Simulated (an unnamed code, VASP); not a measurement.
## B2Ru3: VASP beside the unnamed code

File INCAR:

```
SYSTEM = B2Ru3
PREC = Accurate
ENCUT = 500
EDIFF = 1E-6
ISMEAR = 0
SIGMA = 0.1
LREAL = .False.
LASPH = .True.
NELM = 200
ALGO = Normal
ISIF = 2
LWAVE = .False.
LCHARG = .True.
ISPIN = 2
MAGMOM = 0 0 0 0 1 1 1 1 1 1
LORBIT = 11
LMAXMIX = 4
GGA = PE
LELF = .True.
LVHAR = .True.
NBANDS = 63
GGA_COMPAT = .False.
```

File KPOINTS:

```
regular mesh
0
Gamma
  4 4 4
  0 0 0
```

POSCAR

```
B2Ru3
1.0
    5.0979022453      0.0000000000      0.0000000000
    0.0000000000      5.0979022453      0.0000000000
    0.0000000000      0.0000000000      5.0979022453
B Ru
4 6
Direct
    0.2500000000      0.2500000000      0.2500000000
    0.2500000000      0.7500000000      0.7500000000
    0.7500000000      0.7500000000      0.2500000000
    0.7500000000      0.2500000000      0.7500000000
    0.0000000000      0.5000000000      0.5000000000
    0.0000000000      0.5000000000      0.0000000000
    0.5000000000      0.0000000000      0.5000000000
    0.0000000000      0.0000000000      0.5000000000
    0.5000000000      0.0000000000      0.0000000000
    0.5000000000      0.5000000000      0.0000000000
```

Input for the unnamed code:

```yaml
crystal:
  lattice:
    - [5.0979022453, 0.0, 0.0]
    - [0.0, 5.0979022453, 0.0]
    - [0.0, 0.0, 5.0979022453]
  atoms:
    - { symbol: B, position: [0.25, 0.25, 0.25] }
    - { symbol: B, position: [0.25, 0.75, 0.75] }
    - { symbol: B, position: [0.75, 0.75, 0.25] }
    - { symbol: B, position: [0.75, 0.25, 0.75] }
    - { symbol: Ru, position: [0.0, 0.5, 0.5], spin: 1.0 }
    - { symbol: Ru, position: [0.0, 0.5, 0.0], spin: 1.0 }
    - { symbol: Ru, position: [0.5, 0.0, 0.5], spin: 1.0 }
    - { symbol: Ru, position: [0.0, 0.0, 0.5], spin: 1.0 }
    - { symbol: Ru, position: [0.5, 0.0, 0.0], spin: 1.0 }
    - { symbol: Ru, position: [0.5, 0.5, 0.0], spin: 1.0 }
basis:
  ecutwfc: 420
kpoints:
  mp_grid: { grid: [4, 4, 4] }
hamiltonian:
  xc: pbe
scf:
  occupations: { method: gaussian, width: 0.1 }
  lower_state_search: "off"
output:
  forces: true
  stress: true
  eigenvalues: true
  populations: true
magnetization:
  spin_polarized: true
```

Change from the starting cell: species swapped into the Mg3As2 type (Pn-3m, No. 224).

Alike in both runs: task single point; functional PBE; k mesh 4 × 4 × 4; occupations gaussian, width 0.1 eV; collinear spin.

|  | VASP | unnamed code |
| --- | --- | --- |
| version | VASP 6.6.1 | unnamed code |
| potentials or method | VASP PAW PBE potentials, release 64 (B, Ru_pv) | scalar-relativistic, plane waves, PAW |
| plane-wave cutoff (eV) | 500 | 420 |
| valence electrons in the cell | 96 | 108 |

```tsv
	VASP	unnamed code	unnamed code less VASP
gap on the k mesh at the Fermi level (eV)	none	none	-
pressure (GPa)	0.0	0.0	-0.01
net moment per atom (μB)	0.00	0.00	0.000
```

A gap of «none» marks a metal or a gap that the smearing closes. VASP's potentials hold 96 valence electrons a cell and the unnamed code's 108, so a difference there can come from the potentials and not from the codes. The unnamed code's warnings: seeded moment not kept.

How long it took:

|  | VASP | unnamed code |
| --- | --- | --- |
| wall time | not given | 53 s |
| run on | 1 core | 1 thread |
| processor | virtual AMD Turin | Intel Xeon at 2.5 GHz (Skylake/Cascade Lake) |
| launch command | `mpirun -np 1 vasp_std > vasp.out` | `dft run input.yaml --threads 1 --pin off --max-ram 2560MiB --backend cpu --events-out ev --progress --plain --runs-dir out` |

Each time is that of a single run on a shared host, so it is rough. A time includes anything else that the run computed. The unnamed code was a development build.
